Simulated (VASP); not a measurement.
# Co2PtO5 in VASP: relaxation of the atoms with PBEsol

Aim: the relaxation of the atoms of Co2PtO5 with PBEsol.

Program: VASP 6.6.1. These are calculated values, not measurements. Logs are shortened: lines on timing, memory, paths and dates and some standing lists are left out, and cuts for length are marked.

### 1 The cell of the first run

The cell holds a slab with vacuum, 8 atoms: a = 2.810 Å, b = 2.810 Å, c = 26.825 Å, α = 90.00°, β = 90.00°, γ = 120.00°.

### 2 Relaxation of the atoms, PBEsol

INCAR reads:

```
SYSTEM = Co2PtO5
PREC = Accurate
ENCUT = 520
EDIFF = 1E-6
ISMEAR = 0
SIGMA = 0.1
LREAL = .False.
LASPH = .True.
NELM = 60
ALGO = Normal
ISIF = 2
LWAVE = .False.
LCHARG = .False.
LDIPOL = .True.
IDIPOL = 3
DIPOL = 0.5 0.5 0.486
GGA = PS
IBRION = 2
NSW = 90
EDIFFG = -0.03
```

KPOINTS reads:

```
Automatic mesh
0
Gamma
  12 12 1
  0 0 0
```

POSCAR reads:

```
Co2PtO5
1.0
    2.8101831225      0.0000000000      0.0000000000
   -1.4050915613      2.4336899734      0.0000000000
    0.0000000000      0.0000000000     26.8253249521
O Co Pt
5 2 1
Selective dynamics
Direct
    0.0000000000      0.0000000000      0.3168647543  F F F
    0.6666666667      0.3333333333      0.3886794214  F F F
    0.6666666667      0.3333333333      0.5371958629  T T T
    0.3333333333      0.6666666667      0.6071590844  T T T
    0.0000000000      0.0000000000      0.6466739832  T T T
    0.3333333333      0.6666666667      0.3527720879  F F F
    0.0000000000      0.0000000000      0.5743718371  T T T
    0.6666666667      0.3333333333      0.4629455048  T T T
```

Potentials or basis: VASP PAW PBE potentials, release 64 (O, Co, Pt).

The run is started by

```sh
$ cat potpaw_PBE.64/O/POTCAR potpaw_PBE.64/Co/POTCAR potpaw_PBE.64/Pt/POTCAR > POTCAR
$ mpirun -np 1 vasp_std > vasp.out
```

OUTCAR:

```text
SYSTEM = Co2PtO5
   PREC = Accurate
   ENCUT = 520
   EDIFF = 1E-6
   ISMEAR = 0
   LREAL = .False.
   LASPH = .True.
   NELM = 60
   ISIF = 2
   GGA = PS
   IBRION = 2
   NSW = 90
   EDIFFG = -0.03

 ion  position               nearest neighbor table
   1  0.000  0.000  0.317-   6 1.89   6 1.89   6 1.89
   2  0.667  0.333  0.389-   6 1.89   6 1.89   6 1.89   8 1.99
   3  0.667  0.333  0.537-   7 1.90   7 1.90   7 1.90   8 1.99
   4  0.333  0.667  0.607-   7 1.85   7 1.85   7 1.85   5 1.94   5 1.94   5 1.94
   5  0.000  0.000  0.647-   4 1.94   4 1.94   4 1.94   7 1.94
   6  0.333  0.667  0.353-   2 1.89   2 1.89   2 1.89   1 1.89   1 1.89   1 1.89
   7  0.000  0.000  0.574-   4 1.85   4 1.85   4 1.85   3 1.90   3 1.90   3 1.90   5 1.94
   8  0.667  0.333  0.463-   3 1.99   2 1.99

  LATTYP: Found a hexagonal cell.
 ALAT       =     2.8101831225
 C/A-ratio  =     9.5457569072

  Lattice vectors:

 A1 = (   2.8101831225,   0.0000000000,   0.0000000000)
 A2 = (  -1.4050915613,   2.4336899734,   0.0000000000)
 A3 = (   0.0000000000,   0.0000000000,  26.8253249521)

Analysis of symmetry for initial positions (statically):
=====================================================================
 Subroutine PRICEL returns:
 Original cell was already a primitive cell.

 Routine SETGRP: Setting up the symmetry group for a
 hexagonal supercell.

 Subroutine GETGRP returns: Found  6 space group operations
 (whereof  6 operations were pure point group operations)
 out of a pool of 24 trial point group operations.

The static configuration has the point symmetry C_3v.

Analysis of symmetry for dynamics (positions and initial velocities):
=====================================================================
 Subroutine PRICEL returns:
 Original cell was already a primitive cell.

 Routine SETGRP: Setting up the symmetry group for a
 hexagonal supercell.

 Subroutine GETGRP returns: Found  6 space group operations
 (whereof  6 operations were pure point group operations)
 out of a pool of 24 trial point group operations.

The dynamic configuration has the point symmetry C_3v.

Analysis of constrained symmetry for selective dynamics:
=====================================================================
 Subroutine PRICEL returns:
 Original cell was already a primitive cell.

 Routine SETGRP: Setting up the symmetry group for a
 hexagonal supercell.

 Subroutine GETGRP returns: Found  6 space group operations
 (whereof  6 operations were pure point group operations)
 out of a pool of 24 trial point group operations.

The constrained configuration has the point symmetry C_3v.

 Subroutine INISYM returns: Found  6 space group operations
 (whereof  6 operations are pure point group operations),
 and found     1 'primitive' translations

----------------------------------------------------------------------------------------

                                     Primitive cell

  volume of cell :     183.4615

  direct lattice vectors                    reciprocal lattice vectors
     2.810183122  0.000000000  0.000000000     0.355848696  0.205449341  0.000000000
    -1.405091561  2.433689973  0.000000000     0.000000000  0.410898681  0.000000000
     0.000000000  0.000000000 26.825324952     0.000000000  0.000000000  0.037278206

  length of vectors
     2.810183122  2.810183123 26.825324952     0.410898681  0.410898681  0.037278206

  position of ions in fractional coordinates (direct lattice)
     0.000000000  0.000000000  0.316864754
     0.666666667  0.333333333  0.388679421
     0.666666667  0.333333333  0.537195863
     0.333333333  0.666666667  0.607159084
     0.000000000  0.000000000  0.646673983
     0.333333333  0.666666667  0.352772088
     0.000000000  0.000000000  0.574371837
[... 35 lines left out ...]
 ===========================================

 Found     19 irreducible k-points:

 Following reciprocal coordinates:
            Coordinates               Weight
  0.000000  0.000000  0.000000      1.000000
  0.083333  0.000000  0.000000      6.000000
  0.166667  0.000000  0.000000      6.000000
  0.250000  0.000000  0.000000      6.000000
  0.333333  0.000000  0.000000      6.000000
  0.416667  0.000000  0.000000      6.000000
[... 11 lines left out ...]
  0.333333  0.250000  0.000000     12.000000
  0.333333  0.333333  0.000000      2.000000
   k-points           NKPTS =     19   k-points in BZ     NKDIM =     19   number of bands    NBANDS=     34
   number of dos      NEDOS =    301   number of ions     NIONS =      8
   total plane-waves  NPLWV = 115200
   dimension x,y,z NGX =    24 NGY =   24 NGZ =  200
   dimension x,y,z NGXF=    48 NGYF=   48 NGZF=  400
   ions per type =               5   2   1
   NGX,Y,Z   is equivalent  to a cutoff of  14.20, 14.20, 12.39 a.u.
   NGXF,Y,Z  is equivalent  to a cutoff of  28.40, 28.40, 24.79 a.u.
 SYSTEM =  Co2PtO5
   PREC   = accura    normal or accurate (medium, high low for compatibility)
   ISTART =      0    job   : 0-new  1-cont  2-samecut
   ICHARG =      2    charge: 1-file 2-atom 10-const
   ISPIN  =      1    spin polarized calculation?
   LNONCOLLINEAR =      F non collinear calculations
   LSORBIT =      F    spin-orbit coupling
   LASPH  =      T    aspherical Exc in radial PAW
   ENCUT  =  520.0 eV  38.22 Ry    6.18 a.u.   5.23  5.23 49.88*2*pi/ulx,y,z
   NELM   =     60;   NELMIN=  2; NELMDL= -5     # of ELM steps
   EDIFF  = 0.1E-05   stopping-criterion for ELM
   LREAL  =      F    real-space projection
   EDIFFG = -.3E-01   stopping-criterion for IOM
   NSW    =     90    number of steps for IOM
   IBRION =      2    ionic relax: 0-MD 1-quasi-New 2-CG
   NFREE  =      1    steps in history (QN), initial steepest desc. (CG)
   ISIF   =      2    stress and relaxation
   ISYM   =      2    0-nonsym 1-usesym 2-fastsym
   POTIM  = 0.5000    time-step for ionic-motion
   TEBEG  =    0.0;   TEEND  =   0.0 temperature during run
   PSTRESS=    0.0 pullay stress
   NELECT =      58.0000    total number of electrons
   NUPDOWN=      -1.0000    fix difference up-down
   EMIN   =  10.00;   EMAX   =-10.00  energy-range for DOS
   EFERMI =   0.00;   METHOD = LEGACY
   ISMEAR =     0;   SIGMA  =   0.10  broadening in eV -4-tet -1-fermi 0-gaus
   EFERMI_NEDOS =   21; number of points for ismear=-14 and -15
   IALGO  =     38    algorithm
   IMIX   =      4    mixing-type and parameters
     AMIX     =   0.40;   BMIX     =  1.00
     AMIX_MAG =   1.60;   BMIX_MAG =  1.00
  volume/ion in A,a.u.               =      22.93       154.76
  Fermi-wavevector in a.u.,A,eV,Ry     =   1.115242  2.107502 16.922453  1.243765
  Thomas-Fermi vector in A             =   2.251845
   LORBIT       =      0    0 simple, 1 ext, 2 COOP (PROOUT), +10 PAW based schemes
   GGA     = PS    functional components
   LHFCALC =     F    Hartree Fock is set to
   AEXX    =    0.0000 exact exchange contribution
   IVDW    =     0    specifies the selected vdW correction
   LEPSILON=     F    determine dielectric tensor
   LRPA    =     F    only Hartree local field effects (RPA)
 conjugate gradient relaxation of ions
 non-spin polarized calculation
 Gauss-broadening in eV      SIGMA  =   0.10
  energy-cutoff  :      520.00
  volume of cell :      183.46
 maximum number of plane-waves:      4976
 NGX is ok and might be reduce to    24
   NGX = 11   NGY = 11   NGZ = 99

--------------------------------------- Ionic step        1  -------------------------------------------

 number of electron      58.0000003 magnetization

 Free energy of the ion-electron system (eV)
  ---------------------------------------------------
  ext. energy  EPLUGINS =         0.00000000
  ---------------------------------------------------
  free energy    TOTEN  =       -50.78173461 eV

  energy without entropy =      -50.72598893  energy(sigma->0) =      -50.75386177

------------------------ aborting loop because EDIFF is reached ----------------------------------------

  FORCE on cell =-STRESS in cart. coord.  units (eV):
  Direction    XX          YY          ZZ          XY          YZ          ZX
  --------------------------------------------------------------------------------------
  -------------------------------------------------------------------------------------
  Total        6.1052840      6.1052840      0.4560889     -0.0000000      0.0000000     -0.0000000
  in kB       53.3177223     53.3177223      3.9830450     -0.0000000      0.0000000     -0.0000000
  external PRESSURE =      36.8728299 kB  Pullay stress =       0.0000000 kB
[... 107 lines left out ...]
  FREE ENERGIE OF THE ION-ELECTRON SYSTEM (eV)
  ---------------------------------------------------
  free  energy   TOTEN  =       -50.8371911955 eV

  energy  without entropy=      -50.7829488399  energy(sigma->0) =      -50.81007002

 vacuum level on the upper side and lower side of the slab       (xc-potential included)        -0.048        -0.345

 dipolmoment           0.000000      0.000000     -0.016102 electrons x Angstroem

[... ionic steps 4 to 14 ...]

--------------------------------------- Ionic step       15  -------------------------------------------

 number of electron      58.0000016 magnetization

------------------------ aborting loop because EDIFF is reached ----------------------------------------
[... 79 lines left out ...]
--------------------------------------- Ionic step       17  -------------------------------------------

 number of electron      58.0000016 magnetization

 dipolmoment           0.000000      0.000000      0.022844 electrons x Angstroem

 Free energy of the ion-electron system (eV)
  ---------------------------------------------------
  ext. energy  EPLUGINS =         0.00000000
  ---------------------------------------------------
  free energy    TOTEN  =       -50.89168258 eV

  energy without entropy =      -50.84218077  energy(sigma->0) =      -50.86693167

 E-fermi :  -2.0275     XC(G=0):  -5.5812

 val. band max:       -2.0350527569   @ k =   0.5000   0.0000   0.0000
 cond. band min:      -2.0219574140   @ k =   0.0833   0.0000   0.0000
 fundamental gap:      0.0130953428
 Fermi energy:        -2.0275293170

 k-point     1 :       0.0000    0.0000    0.0000
  band No.  band energies     occupation
      1     -23.5108      2.00000
      2     -22.6341      2.00000
      3     -21.5659      2.00000
      4     -20.0917      2.00000
      5     -18.1749      2.00000
      6     -10.4837      2.00000
[... 692 lines left out ...]
     33      -0.3242      0.00000
     34      -0.2500      0.00000

------------------------ aborting loop because EDIFF is reached ----------------------------------------

 vacuum level on the upper side and lower side of the slab       (xc-potential included)         0.196        -0.389

  FORCE on cell =-STRESS in cart. coord.  units (eV):
  Direction    XX          YY          ZZ          XY          YZ          ZX
  --------------------------------------------------------------------------------------
  -------------------------------------------------------------------------------------
  Total        2.4205300      2.4205300     -1.0518050     -0.0000000      0.0000000     -0.0000000
  in kB       21.1385984     21.1385984     -9.1854608     -0.0000000      0.0000000     -0.0000000
  external PRESSURE =      11.0305787 kB  Pullay stress =       0.0000000 kB
[... 23 lines left out ...]
  FREE ENERGIE OF THE ION-ELECTRON SYSTEM (eV)
  ---------------------------------------------------
  free  energy   TOTEN  =       -50.8916825807 eV

  energy  without entropy=      -50.8421807690  energy(sigma->0) =      -50.86693167

 reached required accuracy - stopping structural energy minimisation

 vacuum level on the upper side and lower side of the slab         6.192         5.596
```

It took 36 min on 1 thread of Intel Xeon Platinum 8488C (Sapphire Rapids), shared host; peak memory 0.42 GiB.

What came out:

```
Free energy               : -50.8917 eV
Energy gained by relaxing : 13.7 meV/atom
Ionic steps               : 17
Band gap on the k mesh    : zero (bands 29 and 30 overlap by 0.10 eV)
```

Step by step:
```tsv
step	energy change (eV)	largest force on free atoms (eV/Å)	pressure (GPa)
1	0.0000	0.9115	3.69
2	-0.0548	0.6027	3.75
3	-0.0555	0.6170	3.76
4	-0.0789	0.4040	3.25
5	-0.0866	0.6293	2.77
6	-0.0999	0.1535	2.30
7	-0.1009	0.1151	2.20
8	-0.1019	0.1041	2.14
9	-0.1043	0.1146	1.88
10	-0.1052	0.3248	1.44
11	-0.1055	0.2596	1.59
12	-0.1062	0.2231	1.55
13	-0.1077	0.1343	1.42
14	-0.1082	0.2820	1.21
15	-0.1084	0.2323	1.25
16	-0.1093	0.1483	1.20
17	-0.1099	0.0224	1.10
```

Final structure:
```yaml
crystal:
  lattice:
    - [2.81018, 0.00000, 0.00000]
    - [-1.40509, 2.43369, 0.00000]
    - [0.00000, 0.00000, 26.82532]
  atoms:
    - { symbol: O, position: [0.00000, 0.00000, 0.31686] }
    - { symbol: O, position: [0.66667, 0.33333, 0.38868] }
    - { symbol: O, position: [0.66667, 0.33333, 0.53701] }
    - { symbol: O, position: [0.33333, 0.66667, 0.60660] }
    - { symbol: O, position: [0.00000, 0.00000, 0.65618] }
    - { symbol: Co, position: [0.33333, 0.66667, 0.35277] }
    - { symbol: Co, position: [0.00000, 0.00000, 0.57608] }
    - { symbol: Pt, position: [0.66667, 0.33333, 0.46282] }
```

Levels at points of the mesh, in eV from the Fermi level:
```csv
k point,band 25,band 26,band 27,band 28,band 29,band 30,band 31,band 32,band 33,band 34
"(0.00, 0.00, 0.00)",-1.00,-0.81,-0.81,-0.32,-0.02,0.17,0.17,2.09,2.09,2.51
"(0.50, 0.00, 0.00)",-0.69,-0.60,-0.36,-0.18,-0.01,0.43,0.70,1.55,1.90,2.35
```

Caveat: the PAW data sets were made with another functional, which shifts forces and pressure a little; spin-orbit coupling is left out, which moves the levels of the heavy elements; the run has no spin polarisation; semilocal functionals often make such compounds metallic where correlation or magnetic order opens a gap, which also shifts bond lengths.
